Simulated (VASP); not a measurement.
# AlRu (CsCl type) (Pm-3m) in VASP: single point with LDA

Aim: the single point of AlRu (CsCl type) with LDA.

All numbers are computed with VASP 6.6.1; they aren't measurements. Logs are shortened: lines on timing, memory, paths and dates and some standing lists are left out, and cuts for length are marked.

## (1) The cell of the first run

It takes space group Pm-3m (No. 221, cubic). Conventional cell: a = 2.954 Å, b = 2.954 Å, c = 2.954 Å, α = 90.00°, β = 90.00°, γ = 90.00°. Ru (site symmetry m-3m) has 8 Al at 2.56 Å and 6 Ru at 2.95 Å within 3.4 Å. Al (site symmetry m-3m) has 8 Ru at 2.56 Å and 6 Al at 2.95 Å within 3.4 Å.

## (2) Single point, LDA

Contents of INCAR:

```
  PREC = Accurate
  ENCUT = 500
  EDIFF = 1E-6
  ISMEAR = -1
  SIGMA = 0.05
  LREAL = False
  LASPH = True
  NELM = 120
  ALGO = Normal
  ISIF = 2
  LWAVE = False
  LCHARG = False
  GGA = CA
  NBANDS = 16
  GGA_COMPAT = False
```

Contents of KPOINTS:

```
regular mesh
0
Gamma
  15 15 15
```

Contents of POSCAR:

```
AlRu
1.0
    2.9535694198      0.0000000000      0.0000000000
    0.0000000000      2.9535694198      0.0000000000
    0.0000000000      0.0000000000      2.9535694198
Ru Al
1 1
Direct
    0.0000000000      0.0000000000      0.0000000000
    0.5000000000      0.5000000000      0.5000000000
```

Potentials or basis: VASP PAW LDA potentials, release 64 (Ru_pv, Al).

Run with:

```
$ cat potpaw_LDA.64/Ru_pv/POTCAR potpaw_LDA.64/Al/POTCAR > POTCAR
$ mpirun -np 1 vasp_std > vasp.out
```

OUTCAR:

```text
PREC = Accurate
   ENCUT = 500
   EDIFF = 1E-6
   ISMEAR = -1
   LREAL = False
   LASPH = True
   NELM = 120
   ISIF = 2
   GGA = CA

 ion  position               nearest neighbor table
   1  0.000  0.000  0.000-   2 2.56   2 2.56   2 2.56   2 2.56   2 2.56   2 2.56   2 2.56   2 2.56

   2  0.500  0.500  0.500-   1 2.56   1 2.56   1 2.56   1 2.56   1 2.56   1 2.56   1 2.56   1 2.56

  LATTYP: Found a simple cubic cell.
 ALAT       =     2.9535694198

  Lattice vectors:

 A1 = (   2.9535694198,   0.0000000000,   0.0000000000)
 A2 = (   0.0000000000,   2.9535694198,   0.0000000000)
 A3 = (   0.0000000000,   0.0000000000,   2.9535694198)

Analysis of symmetry for initial positions (statically):
=====================================================================
 Subroutine PRICEL returns:
 Original cell was already a primitive cell.

 Routine SETGRP: Setting up the symmetry group for a
 simple cubic supercell.

 Subroutine GETGRP returns: Found 48 space group operations
 (whereof 48 operations were pure point group operations)
 out of a pool of 48 trial point group operations.

The static configuration has the point symmetry O_h .

Analysis of symmetry for dynamics (positions and initial velocities):
=====================================================================
 Subroutine PRICEL returns:
 Original cell was already a primitive cell.

 Routine SETGRP: Setting up the symmetry group for a
 simple cubic supercell.

 Subroutine GETGRP returns: Found 48 space group operations
 (whereof 48 operations were pure point group operations)
 out of a pool of 48 trial point group operations.

The dynamic configuration has the point symmetry O_h .

 Subroutine INISYM returns: Found 48 space group operations
 (whereof 48 operations are pure point group operations),
 and found     1 'primitive' translations

----------------------------------------------------------------------------------------

                                     Primitive cell

  volume of cell :      25.7657

  direct lattice vectors                    reciprocal lattice vectors
     2.953569420  0.000000000  0.000000000     0.338573386  0.000000000  0.000000000
     0.000000000  2.953569420  0.000000000     0.000000000  0.338573386  0.000000000
     0.000000000  0.000000000  2.953569420     0.000000000  0.000000000  0.338573386

  length of vectors
[... 81 lines left out ...]
   NELM   =    120;   NELMIN=  2; NELMDL= -5     # of ELM steps
   EDIFF  = 0.1E-05   stopping-criterion for ELM
   LREAL  =      F    real-space projection
   EDIFFG = 0.1E-04   stopping-criterion for IOM
   NSW    =      0    number of steps for IOM
   IBRION =     -1    ionic relax: 0-MD 1-quasi-New 2-CG
   NFREE  =      0    steps in history (QN), initial steepest desc. (CG)
   ISIF   =      2    stress and relaxation
   ISYM   =      2    0-nonsym 1-usesym 2-fastsym
   POTIM  = 0.5000    time-step for ionic-motion
   TEBEG  =    0.0;   TEEND  =   0.0 temperature during run
   PSTRESS=    0.0 pullay stress
   NELECT =      17.0000    total number of electrons
   NUPDOWN=      -1.0000    fix difference up-down
   EMIN   =  10.00;   EMAX   =-10.00  energy-range for DOS
   EFERMI =   0.00;   METHOD = LEGACY
   ISMEAR =    -1;   SIGMA  =   0.05  broadening in eV -4-tet -1-fermi 0-gaus
   EFERMI_NEDOS =   21; number of points for ismear=-14 and -15
   IALGO  =     38    algorithm
   IMIX   =      4    mixing-type and parameters
     AMIX     =   0.40;   BMIX     =  1.00
     AMIX_MAG =   1.60;   BMIX_MAG =  1.00
  volume/ion in A,a.u.               =      12.88        86.94
  Fermi-wavevector in a.u.,A,eV,Ry     =   1.425205  2.693247 27.636274  2.031209
  Thomas-Fermi vector in A             =   2.545614
   LORBIT       =      0    0 simple, 1 ext, 2 COOP (PROOUT), +10 PAW based schemes
   GGA     = CA    functional components
   LHFCALC =     F    Hartree Fock is set to
   AEXX    =    0.0000 exact exchange contribution
   IVDW    =     0    specifies the selected vdW correction
   LEPSILON=     F    determine dielectric tensor
   LRPA    =     F    only Hartree local field effects (RPA)
 non-spin polarized calculation
  energy-cutoff  :      500.00
  volume of cell :       25.77
 maximum number of plane-waves:       672
 NGX is ok and might be reduce to    24

 number of electron      16.9999998 magnetization

 Free energy of the ion-electron system (eV)
  ---------------------------------------------------
  ext. energy  EPLUGINS =         0.00000000
  ---------------------------------------------------
  free energy    TOTEN  =       -16.19259468 eV

  energy without entropy =      -16.18093358  energy(sigma->0) =      -16.18676413

 E-fermi :  11.0791     XC(G=0): -12.9909

 val. band max:       11.0769368485   @ k =   0.0667   0.0667   0.0667
 cond. band min:      11.0828142351   @ k =   0.4667   0.1333   0.0667
 fundamental gap:      0.0058773866
 Fermi energy:        11.0790792061

 k-point     1 :       0.0000    0.0000    0.0000
  band No.  band energies     occupation
      1     -30.5118      2.00000
      2     -30.5118      2.00000
      3     -30.5118      2.00000
      4       1.1818      2.00000
      5       7.2618      2.00000
      6       7.2618      2.00000
[... 433 lines left out ...]
      3     -30.4886      2.00000
      4       3.8001      2.00000
      5       7.1463      2.00000
      6       8.2478      2.00000
[... 8 lines left out ...]
     15      24.4291      0.00000
     16      25.9821      0.00000

 [... further k-points ...]

------------------------ aborting loop because EDIFF is reached ----------------------------------------

  FORCE on cell =-STRESS in cart. coord.  units (eV):
  Direction    XX          YY          ZZ          XY          YZ          ZX
  --------------------------------------------------------------------------------------
  -------------------------------------------------------------------------------------
  Total        0.0974720      0.0974720      0.0974720      0.0000000      0.0000000     -0.0000000
  in kB        6.0610625      6.0610625      6.0610625      0.0000000      0.0000000     -0.0000000
  external PRESSURE =       6.0610625 kB  Pullay stress =       0.0000000 kB

 VOLUME and BASIS-vectors are now :
 -----------------------------------------------------------------------------
  energy-cutoff  :      500.00
  volume of cell :       25.77
      direct lattice vectors                 reciprocal lattice vectors
     2.953569420  0.000000000  0.000000000     0.338573386  0.000000000  0.000000000
     0.000000000  2.953569420  0.000000000     0.000000000  0.338573386  0.000000000
     0.000000000  0.000000000  2.953569420     0.000000000  0.000000000  0.338573386

 POSITION                                       TOTAL-FORCE (eV/Angst)
 -----------------------------------------------------------------------------------
      0.00000      0.00000      0.00000         0.000000      0.000000      0.000000
      1.47678      1.47678      1.47678         0.000000      0.000000      0.000000
 -----------------------------------------------------------------------------------
    total drift:                                0.000000      0.000000      0.000000

  FREE ENERGIE OF THE ION-ELECTRON SYSTEM (eV)
  ---------------------------------------------------
  free  energy   TOTEN  =       -16.1925946802 eV

  energy  without entropy=      -16.1809335760  energy(sigma->0) =      -16.18676413
```

OSZICAR:

```text
N       E                     dE             d eps       ncg     rms          rms(c)
DAV:   1     0.113555711274E+03    0.11356E+03   -0.86909E+03  3864   0.970E+02
DAV:   2    -0.151038516540E+02   -0.12866E+03   -0.12309E+03  4512   0.290E+02
DAV:   3    -0.168837987418E+02   -0.17799E+01   -0.17748E+01  4712   0.362E+01
DAV:   4    -0.168920056823E+02   -0.82069E-02   -0.82064E-02  4744   0.272E+00
DAV:   5    -0.168920877436E+02   -0.82061E-04   -0.82060E-04  4776   0.267E-01    0.134E+01
DAV:   6    -0.162873334269E+02    0.60475E+00   -0.22552E+00  4024   0.162E+01    0.246E+00
DAV:   7    -0.162131189235E+02    0.74215E-01   -0.16773E-01  3992   0.470E+00    0.231E+00
DAV:   8    -0.161928013421E+02    0.20318E-01   -0.19210E-02  4528   0.980E-01    0.206E-01
DAV:   9    -0.161926145616E+02    0.18678E-03   -0.25886E-04  4648   0.126E-01    0.130E-01
DAV:  10    -0.161925951262E+02    0.19435E-04   -0.22213E-05  4376   0.508E-02    0.642E-03
DAV:  11    -0.161925946802E+02    0.44596E-06   -0.85977E-07  3680   0.105E-02
   1 F= -.16192595E+02 E0= -.16186764E+02  d E =-.116611E-01
```

stdout:

```text
POSCAR found type information on POSCAR RuAl
 POSCAR found :  2 types and       2 ions
 scaLAPACK will be used
 LDA part: xc-table for (Slater(with rela. corr.)+CA(PZ))
 , standard interpolation
 POSCAR, INCAR and KPOINTS ok, starting setup
 FFT: planning ... GRIDC
 FFT: planning ... GRID_SOFT
 FFT: planning ... GRID
 WAVECAR not read
 entering main loop
```

Wall time 19 s (1 thread of Intel Xeon 8481C, shared host); peak memory 0.16 GiB.

Results:

| Property | Result |
| --- | --- |
| Free energy | -16.1926 eV |
| Pressure | 0.6 GPa |
| Band gap on the k mesh | zero (an odd number of electrons rules out a gap without spin polarisation) |

Levels at points of the mesh, in eV from the Fermi level:
```tsv
k point	band 5	band 6	band 7	band 8	band 9	band 10	band 11	band 12	band 13	band 14
(0.00, 0.00, 0.00)	-3.82	-3.82	0.19	0.19	0.19	6.20	6.20	6.20	11.25	11.25
```
